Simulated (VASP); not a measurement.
Set up this calculation in VASP 6.6.1, as the native input.

```yaml
Task: single point
Functional: r2SCAN
Potentials_or_basis: VASP PAW PBE potentials, release 64 (Al, Co)
Cutoff: 520 eV
k_mesh: 8 × 8 × 4
Occupations: gaussian, width 0.1 eV
Spin: no spin polarisation
Dipole_correction: no
Further_INCAR_settings: ALGO = Normal; EDIFF = 1e-06; NBANDS = 32
```

Crystal: Al4Co.

```xyz
10
Lattice="4.1693 0.0000 0.0000 0.0000 4.1693 0.0000 0.0000 0.0000 8.9820" Properties=species:S:1:pos:R:3 pbc="T T T"
Al    0.0000    0.0000    0.0000
Al    2.0846    2.0846    0.0000
Al    0.0000    2.0846    4.3539
Al    2.0846    0.0000    4.6281
Al    0.0000    0.0000    2.6400
Al    2.0846    2.0846    2.6400
Al    2.0846    2.0846    6.3420
Al    0.0000    0.0000    6.3420
Co    0.0000    2.0846    1.5781
Co    2.0846    0.0000    7.4039
```

One way to write it, as run:

POSCAR

```
Al4Co
1.0
    4.1692517014      0.0000000000      0.0000000000
    0.0000000000      4.1692517014      0.0000000000
    0.0000000000      0.0000000000      8.9820333327
Al Co
8 2
Direct
    0.0000000000      0.0000000000      0.0000000000
    0.5000000000      0.5000000000      0.0000000000
    0.0000000000      0.5000000000      0.4847329479
    0.5000000000      0.0000000000      0.5152670521
    0.0000000000      0.0000000000      0.2939222802
    0.5000000000      0.5000000000      0.2939222802
    0.5000000000      0.5000000000      0.7060777198
    0.0000000000      0.0000000000      0.7060777198
    0.0000000000      0.5000000000      0.1756996739
    0.5000000000      0.0000000000      0.8243003261
```

INCAR.step1

```
  ALGO = Normal
  EDIFF = 1E-4
  ENCUT = 520
  GGA = PE
  ISMEAR = 0
  LASPH = True
  LCHARG = False
  LREAL = False
  LWAVE = True
  NBANDS = 32
  NELM = 60
  PREC = Accurate
  SIGMA = 0.1
```

INCAR.step2

```
  ALGO = Normal
  EDIFF = 1E-6
  ENCUT = 520
  ISIF = 2
  ISMEAR = 0
  ISTART = 1
  LASPH = True
  LCHARG = False
  LMIXTAU = True
  LREAL = False
  LWAVE = False
  METAGGA = R2SCAN
  NBANDS = 32
  NELM = 60
  PREC = Accurate
  SIGMA = 0.1
```

KPOINTS

```
k-points
0
Gamma
  8 8 4
```

Potentials or basis: VASP PAW PBE potentials, release 64 (Al, Co).

Run with:

```sh
$ cat potpaw_PBE.64/Al/POTCAR potpaw_PBE.64/Co/POTCAR > POTCAR
$ cp INCAR.step1 INCAR
$ mpirun -np 1 vasp_std > vasp.out
$ cp INCAR.step2 INCAR
$ mpirun -np 1 vasp_std > vasp.out
```

Results of the run:

The pressure is -3.2 GPa, the largest force is 0.139 eV/Å and the band gap on the k mesh is zero (bands 21 and 22 overlap by 2.21 eV).

Caveat: the cell stands under tension; the PAW data sets were made with another functional, which shifts forces and pressure a little; the run has no spin polarisation.

Wall time 18 min on 1 thread of Intel Xeon 8259CL (shared host), peak memory 0.39 GiB.
